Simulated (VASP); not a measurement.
# KNd2Sb3 (P-6m2) in VASP: notebook, part 3 of 3

VASP 6.6.1. Earlier steps stand in the parts before.

## Step 6: Single point, PBE

The input, INCAR:

```
ALGO = Normal
EDIFF = 1E-6
ENCUT = 500
GGA = PE
GGA_COMPAT = F
ISIF = 2
ISMEAR = 0
LASPH = T
LCHARG = F
LMAXMIX = 6
LREAL = F
LWAVE = F
NBANDS = 58
NELM = 200
PREC = Accurate
SIGMA = 0.1
```

The input, KPOINTS:

```
k-points
0
Gamma
  4 2 2
```

The input, POSCAR:

```
KNd2Sb3
1.0
    4.8593910493      0.0000000000      0.0000000000
    0.0000000000      8.4167121913      0.0000000000
    0.0000000000      0.0000000000     11.0743462129
K Nd Sb
2 4 6
Direct
    0.5000000000      0.1666666667      0.0000000000
    1.0000000000      0.6666666667      0.0000000000
    1.0000000000      0.3333333333      0.3321520716
    0.5000000000      0.8333333333      0.3321520716
    1.0000000000      0.3333333333      0.6678479284
    0.5000000000      0.8333333333      0.6678479284
    1.0000000000      0.0000000000      0.5000000000
    0.5000000000      0.5000000000      0.5000000000
    1.0000000000      0.0000000000      0.7904477998
    0.5000000000      0.5000000000      0.7904477998
    1.0000000000      0.0000000000      0.2095522002
    0.5000000000      0.5000000000      0.2095522002
```

Potentials or basis: VASP PAW PBE potentials, release 64 (K_sv, Nd_3, Sb), 4f in core.

Run with:

```
cat potpaw_PBE.64/K_sv/POTCAR potpaw_PBE.64/Nd_3/POTCAR potpaw_PBE.64/Sb/POTCAR > POTCAR
mpirun -np 1 vasp_std > vasp.out
```

OUTCAR:

```text
EDIFF = 1E-6
   ENCUT = 500
   GGA = PE
   ISIF = 2
   ISMEAR = 0
   LASPH = T
   LREAL = F
   NELM = 200
   PREC = Accurate

 ion  position               nearest neighbor table
   1  0.500  0.167  0.000-  10 3.64  12 3.64  11 3.64   9 3.64   9 3.64  11 3.64
   2  0.000  0.667  0.000-   9 3.64  11 3.64  10 3.64  12 3.64  10 3.64  12 3.64
   3  0.000  0.333  0.332-  11 3.12  12 3.12  12 3.12   7 3.37   8 3.37   8 3.37   5 3.72
   4  0.500  0.833  0.332-  12 3.12  11 3.12  11 3.12   8 3.37   7 3.37   7 3.37   6 3.72
   5  0.000  0.333  0.668-   9 3.12  10 3.12  10 3.12   7 3.37   8 3.37   8 3.37   3 3.72
   6  0.500  0.833  0.668-  10 3.12   9 3.12   9 3.12   8 3.37   7 3.37   7 3.37   4 3.72
   7  0.000  0.000  0.500-   9 3.22  11 3.22   3 3.37   5 3.37   4 3.37   6 3.37   4 3.37   6 3.37

   8  0.500  0.500  0.500-  10 3.22  12 3.22   4 3.37   6 3.37   5 3.37   3 3.37   3 3.37   5 3.37

   9  0.000  0.000  0.790-   5 3.12   6 3.12   6 3.12   7 3.22   2 3.64   1 3.64   1 3.64
  10  0.500  0.500  0.790-   6 3.12   5 3.12   5 3.12   8 3.22   1 3.64   2 3.64   2 3.64
  11  0.000  0.000  0.210-   3 3.12   4 3.12   4 3.12   7 3.22   2 3.64   1 3.64   1 3.64
  12  0.500  0.500  0.210-   4 3.12   3 3.12   3 3.12   8 3.22   1 3.64   2 3.64   2 3.64

  LATTYP: Found a simple orthorhombic cell.
 ALAT       =     4.8593910493
 B/A-ratio  =     1.7320508076
 C/A-ratio  =     2.2789576102

  Lattice vectors:

 A1 = (   4.8593910493,   0.0000000000,   0.0000000000)
 A2 = (   0.0000000000,   8.4167121913,   0.0000000000)
 A3 = (   0.0000000000,   0.0000000000,  11.0743462129)

Analysis of symmetry for initial positions (statically):
=====================================================================
 Subroutine PRICEL returns following result:

  LATTYP: Found a hexagonal cell.
 ALAT       =     4.8593910493
 C/A-ratio  =     2.2789576102

  Lattice vectors:

 A1 = (  -4.8593910493,  -0.0000000000,   0.0000000000)
 A2 = (   2.4296955246,  -4.2083560956,   0.0000000000)
 A3 = (   0.0000000000,   0.0000000000,  11.0743462129)

   2 primitive cells build up your supercell.

 Routine SETGRP: Setting up the symmetry group for a
 simple orthorhombic supercell.

 Subroutine GETGRP returns: Found  4 space group operations
 (whereof  4 operations were pure point group operations)
 out of a pool of  8 trial point group operations.

The static configuration has the point symmetry C_2v.

Analysis of symmetry for dynamics (positions and initial velocities):
=====================================================================
 Subroutine PRICEL returns following result:

  LATTYP: Found a hexagonal cell.
 ALAT       =     4.8593910493
 C/A-ratio  =     2.2789576102

  Lattice vectors:

 A1 = (  -4.8593910493,  -0.0000000000,   0.0000000000)
 A2 = (   2.4296955246,  -4.2083560956,   0.0000000000)
 A3 = (   0.0000000000,   0.0000000000,  11.0743462129)

   2 primitive cells build up your supercell.

 Routine SETGRP: Setting up the symmetry group for a
 simple orthorhombic supercell.

[... 77 lines left out ...]
  0.500000  0.000000  0.500000      1.000000
  0.000000  0.500000  0.500000      1.000000
  0.250000  0.500000  0.500000      2.000000
  0.500000  0.500000  0.500000      1.000000
   k-points           NKPTS =     12   k-points in BZ     NKDIM =     12   number of bands    NBANDS=     58
   number of dos      NEDOS =    301   number of ions     NIONS =     12
   total plane-waves  NPLWV = 193536
   dimension x,y,z NGX =    36 NGY =   64 NGZ =   84
   dimension x,y,z NGXF=    72 NGYF=  128 NGZF=  168
   ions per type =               2   4   6
   NGX,Y,Z   is equivalent  to a cutoff of  12.32, 12.64, 12.61 a.u.
   NGXF,Y,Z  is equivalent  to a cutoff of  24.63, 25.28, 25.22 a.u.
 SYSTEM =  unknown system
   PREC   = accura    normal or accurate (medium, high low for compatibility)
   ISTART =      0    job   : 0-new  1-cont  2-samecut
   ICHARG =      2    charge: 1-file 2-atom 10-const
   ISPIN  =      1    spin polarized calculation?
   LNONCOLLINEAR =      F non collinear calculations
   LSORBIT =      F    spin-orbit coupling
   LASPH  =      T    aspherical Exc in radial PAW
   ENCUT  =  500.0 eV  36.75 Ry    6.06 a.u.   8.86 15.35 20.19*2*pi/ulx,y,z
   NELM   =    200;   NELMIN=  2; NELMDL= -5     # of ELM steps
   EDIFF  = 0.1E-05   stopping-criterion for ELM
   LREAL  =      F    real-space projection
   EDIFFG = 0.1E-04   stopping-criterion for IOM
   NSW    =      0    number of steps for IOM
   IBRION =     -1    ionic relax: 0-MD 1-quasi-New 2-CG
   NFREE  =      0    steps in history (QN), initial steepest desc. (CG)
   ISIF   =      2    stress and relaxation
   ISYM   =      2    0-nonsym 1-usesym 2-fastsym
   POTIM  = 0.5000    time-step for ionic-motion
   TEBEG  =    0.0;   TEEND  =   0.0 temperature during run
   PSTRESS=    0.0 pullay stress
   NELECT =      92.0000    total number of electrons
   NUPDOWN=      -1.0000    fix difference up-down
   EMIN   =  10.00;   EMAX   =-10.00  energy-range for DOS
   EFERMI =   0.00;   METHOD = LEGACY
   ISMEAR =     0;   SIGMA  =   0.10  broadening in eV -4-tet -1-fermi 0-gaus
   EFERMI_NEDOS =   21; number of points for ismear=-14 and -15
   IALGO  =     38    algorithm
   IMIX   =      4    mixing-type and parameters
     AMIX     =   0.40;   BMIX     =  1.00
     AMIX_MAG =   1.60;   BMIX_MAG =  1.00
  volume/ion in A,a.u.               =      37.75       254.72
  Fermi-wavevector in a.u.,A,eV,Ry     =   0.962328  1.818537 12.600028  0.926076
  Thomas-Fermi vector in A             =   2.091778
   LORBIT       =      0    0 simple, 1 ext, 2 COOP (PROOUT), +10 PAW based schemes
   GGA     = PE    functional components
   LHFCALC =     F    Hartree Fock is set to
   AEXX    =    0.0000 exact exchange contribution
   IVDW    =     0    specifies the selected vdW correction
   LEPSILON=     F    determine dielectric tensor
   LRPA    =     F    only Hartree local field effects (RPA)
 non-spin polarized calculation
 Gauss-broadening in eV      SIGMA  =   0.10
  energy-cutoff  :      500.00
  volume of cell :      452.94
 maximum number of plane-waves:     11550
 NGX is ok and might be reduce to    36
   NGX = 17   NGY = 31   NGZ = 41

 number of electron      92.0000003 magnetization

 Free energy of the ion-electron system (eV)
  ---------------------------------------------------
  ext. energy  EPLUGINS =         0.00000000
  ---------------------------------------------------
  free energy    TOTEN  =       -55.08608180 eV

  energy without entropy =      -55.08608180  energy(sigma->0) =      -55.08608180

 E-fermi :   3.4356     XC(G=0):  -8.4424

 val. band max:        3.0263950237   @ k =   0.2500   0.0000   0.5000
 cond. band min:       3.8494984764   @ k =   0.0000   0.0000   0.0000
 fundamental gap:      0.8231034528
 Fermi energy:         3.4356093897

 k-point     1 :       0.0000    0.0000    0.0000
  band No.  band energies     occupation
      1     -34.8839      2.00000
      2     -34.8812      2.00000
      3     -34.8663      2.00000
      4     -34.8638      2.00000
      5     -27.2613      2.00000
      6     -27.2595      2.00000
[... 721 lines left out ...]
     57       5.7548      0.00000
     58       5.8286      0.00000

------------------------ aborting loop because EDIFF is reached ----------------------------------------

  FORCE on cell =-STRESS in cart. coord.  units (eV):
  Direction    XX          YY          ZZ          XY          YZ          ZX
  --------------------------------------------------------------------------------------
  -------------------------------------------------------------------------------------
  Total        0.6173061      0.4072342      0.3273108      0.0000000      0.0000000      0.0000000
  in kB        2.1835781      1.4404971      1.1577865      0.0000000      0.0000000      0.0000000
  external PRESSURE =       1.5939539 kB  Pullay stress =       0.0000000 kB

 VOLUME and BASIS-vectors are now :
 -----------------------------------------------------------------------------
  energy-cutoff  :      500.00
  volume of cell :      452.94
      direct lattice vectors                 reciprocal lattice vectors
     4.859391049  0.000000000  0.000000000     0.205787102  0.000000000  0.000000000
     0.000000000  8.416712191  0.000000000     0.000000000  0.118811239  0.000000000
     0.000000000  0.000000000 11.074346213     0.000000000  0.000000000  0.090298784

 POSITION                                       TOTAL-FORCE (eV/Angst)
 -----------------------------------------------------------------------------------
      2.42970      1.40279      0.00000         0.000000     -0.000255     -0.000000
      0.00000      5.61114      0.00000        -0.000000     -0.000255     -0.000000
      0.00000      2.80557      3.67837        -0.000000      0.007211      0.017565
      2.42970      7.01393      3.67837        -0.000000      0.007211      0.017565
      0.00000      2.80557      7.39598        -0.000000      0.007211     -0.017565
      2.42970      7.01393      7.39598        -0.000000      0.007211     -0.017565
      0.00000      0.00000      5.53717         0.000000     -0.012446      0.000000
      2.42970      4.20836      5.53717        -0.000000     -0.012446      0.000000
      0.00000      0.00000      8.75369         0.000000     -0.000860     -0.034103
      2.42970      4.20836      8.75369         0.000000     -0.000860     -0.034103
      0.00000      0.00000      2.32065         0.000000     -0.000860      0.034103
      2.42970      4.20836      2.32065         0.000000     -0.000860      0.034103
 -----------------------------------------------------------------------------------
    total drift:                                0.000000      0.000241      0.000000

  FREE ENERGIE OF THE ION-ELECTRON SYSTEM (eV)
  ---------------------------------------------------
  free  energy   TOTEN  =       -55.0860818014 eV

  energy  without entropy=      -55.0860818006  energy(sigma->0) =      -55.08608180
```

Wall time 3.8 min (1 thread of Intel Xeon 6975P-C (Granite Rapids), shared host); peak memory 0.6 GiB.

What came out:

```yaml
Free_energy: -55.0861 eV
Pressure: 0.2 GPa
Largest_force: 0.034 eV/Å
Band_gap_on_the_k_mesh: 0.82 eV
```

Forces on the atoms (eV/Å):
```
K    0.000  0.000  0.000
K    0.000  0.000  0.000
Nd   0.000  0.007  0.018
Nd   0.000  0.007  0.018
Nd   0.000  0.007 -0.018
Nd   0.000  0.007 -0.018
Sb   0.000 -0.012  0.000
Sb   0.000 -0.012  0.000
Sb   0.000 -0.001 -0.034
Sb   0.000 -0.001 -0.034
Sb   0.000 -0.001  0.034
Sb   0.000 -0.001  0.034
```

Levels at points of the mesh, in eV from the valence-band top:
| k point | band 43 | band 44 | band 45 | band 46 | band 47 | band 48 | band 49 | band 50 |
| --- | --- | --- | --- | --- | --- | --- | --- | --- |
| (0.00, 0.00, 0.00) | -0.69 | -0.66 | -0.39 | -0.39 | 0.82 | 1.37 | 1.54 | 2.17 |
| (0.50, 0.00, 0.00) | -0.82 | -0.82 | -0.41 | -0.41 | 0.94 | 0.94 | 1.54 | 1.54 |
| (0.00, 0.50, 0.00) | -0.76 | -0.76 | -0.75 | -0.75 | 1.14 | 1.14 | 1.48 | 1.48 |
| (0.50, 0.50, 0.00) | -0.69 | -0.69 | -0.66 | -0.66 | 0.82 | 0.82 | 1.54 | 1.54 |
| (0.00, 0.00, 0.50) | -0.66 | -0.34 | -0.34 | -0.31 | 1.10 | 1.19 | 1.28 | 1.53 |
| (0.50, 0.00, 0.50) | -0.40 | -0.40 | -0.08 | -0.08 | 1.07 | 1.07 | 1.09 | 1.09 |
| (0.00, 0.50, 0.50) | -0.73 | -0.73 | -0.50 | -0.50 | 0.94 | 0.94 | 1.49 | 1.49 |
| (0.50, 0.50, 0.50) | -0.66 | -0.66 | -0.31 | -0.31 | 1.10 | 1.10 | 1.28 | 1.28 |

Caveat: spin-orbit coupling is left out, which moves the levels of the heavy elements; the 4f electrons are frozen in the core, so they carry no moment and show no levels. Spin polarisation is off, so any magnetic state and its effect on volume and gap are missing.

## Step 7: The runs side by side

| cell | k mesh | smearing | gap on the mesh (eV) | pressure (GPa) | largest force (eV/Å) |
| --- | --- | --- | --- | --- | --- |
| a = 5.423, b = 5.423, c = 7.111 Å, angles 90.0, 90.0, 120.0°, 6 atoms, atomic positions A | 4 × 4 × 2 | gaussian 0.2 eV | none | 0.2 | 0.07 |
| a = 5.418, b = 5.418, c = 7.130 Å, angles 90.0, 90.0, 120.0°, 6 atoms, atomic positions A | 4 × 4 × 2 | gaussian 0.2 eV | none | 0.2 | 0.03 |
| a = 8.438, b = 8.438, c = 5.018 Å, angles 90.0, 90.0, 120.0°, 6 atoms, atomic positions B | 3 × 3 × 3 | gaussian 0.2 eV | - | 0.4 | 0.05 |
| a = 5.445, b = 5.445, c = 12.129 Å, angles 90.0, 90.0, 120.0°, 6 atoms, atomic positions C | 4 × 4 × 2 | gaussian 0.2 eV | none | 0.7 | 0.06 |
| a = 4.859, b = 8.417, c = 11.074 Å, 12 atoms, atomic positions D | 4 × 2 × 2 | gaussian 0.1 eV | 0.82 | 0.2 | 0.03 |

Alike in all rows: task single point; level PBE; potentials or basis VASP PAW PBE potentials, release 64 (K_sv, Nd_3, Sb), 4f in core; no spin polarisation; cutoff (eV) 500.

Caveats: some runs use coarse meshes; spin-orbit coupling is left out, which moves the levels of the heavy elements; the 4f electrons are frozen in the core, so they carry no moment and show no levels.

Absolute energies hang on the potentials; compare differences alone.
